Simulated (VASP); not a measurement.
Cu, 2 atoms in the cell. Symmetry: Immm, No. 71, orthorhombic system. Conventional cell: a = 2.515 Å, b = 2.565 Å, c = 3.677 Å, α = 90.00°, β = 90.00°, γ = 90.00°. Cu (site symmetry mmm) has 12 Cu at 2.52 to 2.57 Å within 3.3 Å. 

```yaml
Program: VASP 6.6.1
Task: single point
Functional: PBE
Potentials_or_basis: VASP PAW PBE potentials, release 64 (Cu)
Cutoff: 520 eV
k_mesh: 20 × 20 × 14
Occupations: gaussian, width 0.1 eV
Spin: no spin polarisation
Dipole_correction: no
Further_INCAR_settings: ALGO = Fast; EDIFF = 1e-07; NBANDS = 18
```

Potentials or basis: VASP PAW PBE potentials, release 64 (Cu).

The run is started by

```sh
$ cat potpaw_PBE.64/Cu/POTCAR > POTCAR
$ mpirun -np 1 vasp_std > vasp.out
```

Hardware: 1 thread of Intel(R) Xeon(R) Platinum 8375C CPU @ 2.90GHz (Ice Lake), with other jobs on the host.

Question: How long does it take, and how much memory?

Answer: It took 5.3 min on 1 thread of Intel(R) Xeon(R) Platinum 8375C CPU @ 2.90GHz (Ice Lake) (shared host), peak memory 0.42 GiB. Counts: scf iterations 17, k points 968.
